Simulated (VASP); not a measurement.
# Lu (Fm-3m) in VASP: further runs

Runs on Lu. Level: LDA. Tasks: single point.

Everything below comes from runs of VASP 6.6.1. Logs are shortened: lines on timing, memory, paths and dates and some standing lists are left out, and cuts for length are marked.

## Step 1: The cell of the first run

Symmetry: Fm-3m, No. 225, cubic system. Conventional cell: a = 3.946 Å, b = 3.946 Å, c = 3.946 Å, α = 90.00°, β = 90.00°, γ = 90.00°. Within 3.7 Å of Lu (site symmetry m-3m) lie 12 Lu at 2.79 Å.

This isn't the form of Lu at room conditions, which is hcp.

## Step 2: Single point, LDA (15.36 Å³/atom)

The input, INCAR:

```
SYSTEM = Lu
  PREC = Accurate
  ENCUT = 600
  EDIFF = 1E-6
  ISMEAR = -1
  SIGMA = 0.1
  LREAL = .False.
  LASPH = .True.
  NELM = 120
  ALGO = Normal
  ISIF = 2
  LWAVE = .False.
  LCHARG = .True.
  GGA = CA
  LELF = .True.
  LVHAR = .True.
  NBANDS = 18
  GGA_COMPAT = .False.
```

The input, KPOINTS:

```
Automatic mesh
0
Gamma
  17 17 17
  0 0 0
```

The input, POSCAR:

```
Lu
1.0
    0.0000000000      1.9730979574      1.9730979574
    1.9730979574      0.0000000000      1.9730979574
    1.9730979574      1.9730979574      0.0000000000
Lu
1
Direct
    0.0000000000      0.0000000000      0.0000000000
```

Potentials or basis: VASP PAW PBE potentials, release 64 (Lu).

Run with:

```sh
> cat potpaw_PBE.64/Lu/POTCAR > POTCAR
> mpirun -np 1 vasp_std > vasp.out
```

OUTCAR:

```text
SYSTEM = Lu
   PREC = Accurate
   ENCUT = 600
   EDIFF = 1E-6
   ISMEAR = -1
   LREAL = .False.
   LASPH = .True.
   NELM = 120
   ISIF = 2
   GGA = CA

 ion  position               nearest neighbor table
   1  0.000  0.000  0.000-

  LATTYP: Found a face centered cubic cell.
 ALAT       =     3.9461959148

  Lattice vectors:

 A1 = (   0.0000000000,   1.9730979574,   1.9730979574)
 A2 = (   1.9730979574,   0.0000000000,   1.9730979574)
 A3 = (   1.9730979574,   1.9730979574,   0.0000000000)

Analysis of symmetry for initial positions (statically):
=====================================================================
 Subroutine PRICEL returns:
 Original cell was already a primitive cell.

 Routine SETGRP: Setting up the symmetry group for a
 face centered cubic supercell.

 Subroutine GETGRP returns: Found 48 space group operations
 (whereof 48 operations were pure point group operations)
 out of a pool of 48 trial point group operations.

The static configuration has the point symmetry O_h .

Analysis of symmetry for dynamics (positions and initial velocities):
=====================================================================
 Subroutine PRICEL returns:
 Original cell was already a primitive cell.

 Routine SETGRP: Setting up the symmetry group for a
 face centered cubic supercell.

 Subroutine GETGRP returns: Found 48 space group operations
 (whereof 48 operations were pure point group operations)
 out of a pool of 48 trial point group operations.

The dynamic configuration has the point symmetry O_h .

 Subroutine INISYM returns: Found 48 space group operations
 (whereof 48 operations are pure point group operations),
 and found     1 'primitive' translations

----------------------------------------------------------------------------------------

                                     Primitive cell

  volume of cell :      15.3630

  direct lattice vectors                    reciprocal lattice vectors
     0.000000000  1.973097957  1.973097957    -0.253408605  0.253408605  0.253408605
     1.973097957  0.000000000  1.973097957     0.253408605 -0.253408605  0.253408605
     1.973097957  1.973097957  0.000000000     0.253408605  0.253408605 -0.253408605

  length of vectors
     2.790381891  2.790381891  2.790381891     0.438916578  0.438916578  0.438916578

  position of ions in fractional coordinates (direct lattice)
     0.000000000  0.000000000  0.000000000

  ion indices of the primitive-cell ions
   primitive index   ion index
                 1           1

----------------------------------------------------------------------------------------

 KPOINTS: Automatic mesh

Automatic generation of k-mesh.
 Grid dimensions read from file:
 generate k-points for:   17   17   17

 Generating k-lattice:

  Cartesian coordinates                     Fractional coordinates (reciprocal lattice)
    -0.014906389  0.014906389  0.014906389     0.058823529  0.000000000  0.000000000
     0.014906389 -0.014906389  0.014906389     0.000000000  0.058823529  0.000000000
     0.014906389  0.014906389 -0.014906389     0.000000000  0.000000000  0.058823529

  Length of vectors
     0.025818622  0.025818622  0.025818622

  Shift w.r.t. Gamma in fractional coordinates (k-lattice)
     0.000000000  0.000000000  0.000000000

 Subroutine IBZKPT returns following result:
 ===========================================

 Found    165 irreducible k-points:

 Following reciprocal coordinates:
            Coordinates               Weight
  0.000000  0.000000  0.000000      1.000000
  0.058824  0.000000  0.000000      8.000000
  0.117647  0.000000  0.000000      8.000000
  0.176471  0.000000  0.000000      8.000000
  0.235294  0.000000  0.000000      8.000000
  0.294118  0.000000  0.000000      8.000000
[... 16 lines left out ...]
 -0.176471  0.058824  0.000000     24.000000
 -0.117647  0.058824  0.000000     24.000000
 [... further k-points ...]
   k-points           NKPTS =    165   k-points in BZ     NKDIM =    165   number of bands    NBANDS=     18
   number of dos      NEDOS =    301   number of ions     NIONS =      1
   total plane-waves  NPLWV =  13824
   dimension x,y,z NGX =    24 NGY =   24 NGZ =   24
   dimension x,y,z NGXF=    48 NGYF=   48 NGZF=   48
   ions per type =               1
   NGX,Y,Z   is equivalent  to a cutoff of  14.30, 14.30, 14.30 a.u.
   NGXF,Y,Z  is equivalent  to a cutoff of  28.60, 28.60, 28.60 a.u.
 SYSTEM =  Lu
   PREC   = accura    normal or accurate (medium, high low for compatibility)
   ISTART =      0    job   : 0-new  1-cont  2-samecut
   ICHARG =      2    charge: 1-file 2-atom 10-const
   ISPIN  =      1    spin polarized calculation?
   LNONCOLLINEAR =      F non collinear calculations
   LSORBIT =      F    spin-orbit coupling
   LASPH  =      T    aspherical Exc in radial PAW
   ENCUT  =  600.0 eV  44.10 Ry    6.64 a.u.   5.57  5.57  5.57*2*pi/ulx,y,z
   NELM   =    120;   NELMIN=  2; NELMDL= -5     # of ELM steps
   EDIFF  = 0.1E-05   stopping-criterion for ELM
   LREAL  =      F    real-space projection
   EDIFFG = 0.1E-04   stopping-criterion for IOM
   NSW    =      0    number of steps for IOM
   IBRION =     -1    ionic relax: 0-MD 1-quasi-New 2-CG
   NFREE  =      0    steps in history (QN), initial steepest desc. (CG)
   ISIF   =      2    stress and relaxation
   ISYM   =      2    0-nonsym 1-usesym 2-fastsym
   POTIM  = 0.5000    time-step for ionic-motion
   TEBEG  =    0.0;   TEEND  =   0.0 temperature during run
   PSTRESS=    0.0 pullay stress
   NELECT =      25.0000    total number of electrons
   NUPDOWN=      -1.0000    fix difference up-down
   EMIN   =  10.00;   EMAX   =-10.00  energy-range for DOS
   EFERMI =   0.00;   METHOD = LEGACY
   ISMEAR =    -1;   SIGMA  =   0.10  broadening in eV -4-tet -1-fermi 0-gaus
   EFERMI_NEDOS =   21; number of points for ismear=-14 and -15
   IALGO  =     38    algorithm
   IMIX   =      4    mixing-type and parameters
     AMIX     =   0.40;   BMIX     =  1.00
     AMIX_MAG =   1.60;   BMIX_MAG =  1.00
  volume/ion in A,a.u.               =      15.36       103.67
  Fermi-wavevector in a.u.,A,eV,Ry     =   1.925586  3.638829 50.448775  3.707880
  Thomas-Fermi vector in A             =   2.958934
   LORBIT       =      0    0 simple, 1 ext, 2 COOP (PROOUT), +10 PAW based schemes
   GGA     = CA    functional components
   LHFCALC =     F    Hartree Fock is set to
   AEXX    =    0.0000 exact exchange contribution
   IVDW    =     0    specifies the selected vdW correction
   LEPSILON=     F    determine dielectric tensor
   LRPA    =     F    only Hartree local field effects (RPA)
 non-spin polarized calculation
  energy-cutoff  :      600.00
  volume of cell :       15.36
 maximum number of plane-waves:       532
   NGX = 11   NGY = 11   NGZ = 11

 number of electron      25.0000002 magnetization

 Free energy of the ion-electron system (eV)
  ---------------------------------------------------
  ext. energy  EPLUGINS =         0.00000000
  ---------------------------------------------------
  free energy    TOTEN  =        -3.69394539 eV

  energy without entropy =       -3.66291441  energy(sigma->0) =       -3.67842990

 E-fermi :   4.8361     XC(G=0): -14.6832

 val. band max:        4.8355323203   @ k =  -0.2941   0.3529   0.1176
 cond. band min:       4.8434963354   @ k =  -0.2353   0.3529   0.1176
 fundamental gap:      0.0079640151
 Fermi energy:         4.8361339547

 k-point     1 :       0.0000    0.0000    0.0000
  band No.  band energies     occupation
      1     -50.6398      2.00000
      2     -19.8890      2.00000
      3     -19.8890      2.00000
      4     -19.8890      2.00000
      5      -2.1053      2.00000
      6      -0.1281      2.00000
[... 10 lines left out ...]
     17      12.2036      0.00000
     18      18.5167      0.00000

 k-point     2 :       0.0588    0.0000    0.0000
  band No.  band energies     occupation
      1     -50.6251      2.00000
      2     -20.0275      2.00000
      3     -19.9035      2.00000
      4     -19.9035      2.00000
      5      -1.8824      2.00000
      6      -0.1236      2.00000
[... 10 lines left out ...]
     17      12.0606      0.00000
     18      18.9427      0.00000

 k-point     3 :       0.1176    0.0000    0.0000
  band No.  band energies     occupation
      1     -50.5829      2.00000
      2     -20.4100      2.00000
      3     -19.9448      2.00000
      4     -19.9448      2.00000
      5      -1.2685      2.00000
      6      -0.1078      2.00000
[... 10 lines left out ...]
     17      11.7506      0.00000
     18      19.9741      0.00000

 k-point     4 :       0.1765    0.0000    0.0000
  band No.  band energies     occupation
      1     -50.5184      2.00000
      2     -20.9549      2.00000
      3     -20.0066      2.00000
      4     -20.0066      2.00000
      5      -0.4457      2.00000
      6      -0.0540      2.00000
[... 10 lines left out ...]
     17      11.5819      0.00000
     18      20.0460      0.00000

 k-point     5 :       0.2353    0.0000    0.0000
  band No.  band energies     occupation
      1     -50.4397      2.00000
      2     -21.5657      2.00000
      3     -20.0801      2.00000
      4     -20.0801      2.00000
      5      -0.1115      2.00000
      6       0.0854      2.00000
[... 10 lines left out ...]
     17      11.9000      0.00000
     18      19.1268      0.00000

 k-point     6 :       0.2941    0.0000    0.0000
  band No.  band energies     occupation
      1     -50.3571      2.00000
      2     -22.1554      2.00000
      3     -20.1550      2.00000
      4     -20.1550      2.00000
      5      -0.0734      2.00000
      6       0.0988      2.00000
[... 307 lines left out ...]
 k-point    21 :      -0.2941    0.0588    0.0000
  band No.  band energies     occupation
      1     -50.3220      2.00000
      2     -22.3229      2.00000
      3     -20.3162      2.00000
      4     -20.1433      2.00000
      5      -0.0545      2.00000
      6       0.1154      2.00000
[... 10 lines left out ...]
     17      14.1569      0.00000
     18      18.6342      0.00000

 k-point    22 :      -0.2353    0.0588    0.0000
  band No.  band energies     occupation
      1     -50.4023      2.00000
      2     -21.7738      2.00000
      3     -20.2412      2.00000
      4     -20.0644      2.00000
      5      -0.0719      2.00000
      6       0.0887      2.00000
[... 10 lines left out ...]
     17      13.0916      0.00000
     18      19.3012      0.00000

 k-point    23 :      -0.1765    0.0588    0.0000
  band No.  band energies     occupation
      1     -50.4824      2.00000
      2     -21.1832      2.00000
      3     -20.1541      2.00000
      4     -19.9919      2.00000
      5      -0.1379      2.00000
      6       0.0678      2.00000
[... 10 lines left out ...]
     17      12.3801      0.00000
     18      20.1972      0.00000

 k-point    24 :      -0.1176    0.0588    0.0000
  band No.  band energies     occupation
      1     -50.5517      2.00000
      2     -20.6326      2.00000
      3     -20.0640      2.00000
      4     -19.9360      2.00000
      5      -0.8276      2.00000
      6      -0.0947      2.00000
[... 10 lines left out ...]
     17      12.1332      0.00000
     18      20.6475      0.00000

 [... further k-points ...]

------------------------ aborting loop because EDIFF is reached ----------------------------------------

  FORCE on cell =-STRESS in cart. coord.  units (eV):
  Direction    XX          YY          ZZ          XY          YZ          ZX
  --------------------------------------------------------------------------------------
  -------------------------------------------------------------------------------------
  Total        6.5380525      6.5380525      6.5380525     -0.0000000     -0.0000000      0.0000000
  in kB      681.8409061    681.8409061    681.8409061     -0.0000000     -0.0000000      0.0000000
  external PRESSURE =     681.8409061 kB  Pullay stress =       0.0000000 kB

 VOLUME and BASIS-vectors are now :
 -----------------------------------------------------------------------------
  energy-cutoff  :      600.00
  volume of cell :       15.36
      direct lattice vectors                 reciprocal lattice vectors
     0.000000000  1.973097957  1.973097957    -0.253408605  0.253408605  0.253408605
     1.973097957  0.000000000  1.973097957     0.253408605 -0.253408605  0.253408605
     1.973097957  1.973097957  0.000000000     0.253408605  0.253408605 -0.253408605

 POSITION                                       TOTAL-FORCE (eV/Angst)
 -----------------------------------------------------------------------------------
      0.00000      0.00000      0.00000        -0.000000      0.000000     -0.000000
 -----------------------------------------------------------------------------------
    total drift:                               -0.000000      0.000000      0.000000

  FREE ENERGIE OF THE ION-ELECTRON SYSTEM (eV)
  ---------------------------------------------------
  free  energy   TOTEN  =        -3.6939453946 eV

  energy  without entropy=       -3.6629144107  energy(sigma->0) =       -3.67842990
```

Wall time 42 s (1 thread of Intel Xeon 8481C, shared host); peak memory 0.19 GiB.

Results:

- Free energy: -3.6939 eV
- Pressure: 68.2 GPa
- Band gap on the k mesh: zero (an odd number of electrons rules out a gap without spin polarisation)

Levels at points of the mesh, in eV from the Fermi level:
```tsv
k point	band 8	band 9	band 10	band 11	band 12	band 13	band 14	band 15	band 16	band 17
(0.00, 0.00, 0.00)	-4.70	-4.70	-4.34	-4.34	-4.34	2.58	2.58	2.58	7.37	7.37
```

Caveat: the cell stands under pressure; the PAW data sets were made with another functional, which shifts forces and pressure a little; spin-orbit coupling is left out, which moves the levels of the heavy elements.

## Step 3: Single point, LDA

The input, INCAR:

```
SYSTEM = Lu
PREC = Accurate
ENCUT = 600
EDIFF = 1E-6
ISMEAR = -1
SIGMA = 0.1
LREAL = .False.
LASPH = .True.
NELM = 120
ALGO = Normal
ISIF = 2
LWAVE = .False.
LCHARG = .True.
GGA = CA
LELF = .True.
LVHAR = .True.
NBANDS = 18
GGA_COMPAT = .False.
```

The input, KPOINTS:

```
regular mesh
0
Gamma
  17 17 17
  0 0 0
```

The input, POSCAR:

```
Lu
1.0
    0.0000000000      1.9725895426      1.9725895426
    1.9725895426      0.0000000000      1.9725895426
    1.9725895426      1.9725895426      0.0000000000
Lu
1
Direct
    0.0000000000      0.0000000000      0.0000000000
```

Potentials or basis: VASP PAW PBE potentials, release 64 (Lu).

Run with:

```sh
> cat potpaw_PBE.64/Lu/POTCAR > POTCAR
> mpirun -np 1 vasp_std > vasp.out
```

OUTCAR:

```text
SYSTEM = Lu
   PREC = Accurate
   ENCUT = 600
   EDIFF = 1E-6
   ISMEAR = -1
   LREAL = .False.
   LASPH = .True.
   NELM = 120
   ISIF = 2
   GGA = CA

 ion  position               nearest neighbor table
   1  0.000  0.000  0.000-

  LATTYP: Found a face centered cubic cell.
 ALAT       =     3.9451790852

  Lattice vectors:

 A1 = (   0.0000000000,   1.9725895426,   1.9725895426)
 A2 = (   1.9725895426,   0.0000000000,   1.9725895426)
 A3 = (   1.9725895426,   1.9725895426,   0.0000000000)

Analysis of symmetry for initial positions (statically):
=====================================================================
 Subroutine PRICEL returns:
 Original cell was already a primitive cell.

 Routine SETGRP: Setting up the symmetry group for a
 face centered cubic supercell.

 Subroutine GETGRP returns: Found 48 space group operations
 (whereof 48 operations were pure point group operations)
 out of a pool of 48 trial point group operations.

The static configuration has the point symmetry O_h .

[... 152 lines left out ...]
  ---------------------------------------------------
  free energy    TOTEN  =        -3.68883401 eV

  energy without entropy =       -3.65780743  energy(sigma->0) =       -3.67332072

 E-fermi :   4.8406     XC(G=0): -14.6884

 val. band max:        4.8133989464   @ k =   0.3529   0.2353   0.1176
 cond. band min:       4.8413805467   @ k =  -0.2941   0.3529   0.1176
 fundamental gap:      0.0279816003
 Fermi energy:         4.8405737031

 k-point     1 :       0.0000    0.0000    0.0000
  band No.  band energies     occupation
      1     -50.6370      2.00000
      2     -19.8826      2.00000
      3     -19.8826      2.00000
      4     -19.8826      2.00000
      5      -2.1007      2.00000
      6      -0.1252      2.00000
[... 481 lines left out ...]
      5      -0.8218      2.00000
      6      -0.0918      2.00000
[... 10 lines left out ...]
     17      12.1412      0.00000
     18      20.6577      0.00000

 [... further k-points ...]

------------------------ aborting loop because EDIFF is reached ----------------------------------------

  FORCE on cell =-STRESS in cart. coord.  units (eV):
  Direction    XX          YY          ZZ          XY          YZ          ZX
  --------------------------------------------------------------------------------------
  -------------------------------------------------------------------------------------
  Total        6.5549295      6.5549295      6.5549295      0.0000000     -0.0000000      0.0000000
  in kB      684.1296785    684.1296785    684.1296785      0.0000000     -0.0000000      0.0000000
  external PRESSURE =     684.1296785 kB  Pullay stress =       0.0000000 kB

 VOLUME and BASIS-vectors are now :
 -----------------------------------------------------------------------------
  energy-cutoff  :      600.00
  volume of cell :       15.35
      direct lattice vectors                 reciprocal lattice vectors
     0.000000000  1.972589543  1.972589543    -0.253473918  0.253473918  0.253473918
     1.972589543  0.000000000  1.972589543     0.253473918 -0.253473918  0.253473918
     1.972589543  1.972589543  0.000000000     0.253473918  0.253473918 -0.253473918

 POSITION                                       TOTAL-FORCE (eV/Angst)
 -----------------------------------------------------------------------------------
      0.00000      0.00000      0.00000        -0.000000      0.000000     -0.000000
 -----------------------------------------------------------------------------------
    total drift:                               -0.000000      0.000000      0.000000

  FREE ENERGIE OF THE ION-ELECTRON SYSTEM (eV)
  ---------------------------------------------------
  free  energy   TOTEN  =        -3.6888340051 eV

  energy  without entropy=       -3.6578074262  energy(sigma->0) =       -3.67332072
```

stdout:

```text
POSCAR found type information on POSCAR Lu
 POSCAR found :  1 types and       1 ions
 scaLAPACK will be used
 -----------------------------------------------------------------------------
|                                                                             |
|                                                                             |
|     You enforced a specific xc type in the INCAR file but a different       |
|     I HOPE YOU KNOW WHAT YOU ARE DOING!                                     |
|                                                                             |
 -----------------------------------------------------------------------------

 LDA part: xc-table for (Slater(with rela. corr.)+CA(PZ))
 , standard interpolation
 POSCAR, INCAR and KPOINTS ok, starting setup
 FFT: planning ... GRIDC
 FFT: planning ... GRID_SOFT
 FFT: planning ... GRID
 WAVECAR not read
 entering main loop
```

Run time: 42 s. Hardware: 1 thread of Intel Xeon (Emerald Rapids), shared host; peak memory 0.19 GiB.

Results:

- Free energy: -3.6888 eV
- Pressure: 68.4 GPa
- Band gap on the k mesh: zero (an odd number of electrons rules out a gap without spin polarisation)

Caveat: the cell stands under pressure; the PAW data sets were made with another functional, which shifts forces and pressure a little; spin-orbit coupling is left out, which moves the levels of the heavy elements.

The gap in the log of VASP goes by the Fermi energy; the results here count the filled bands.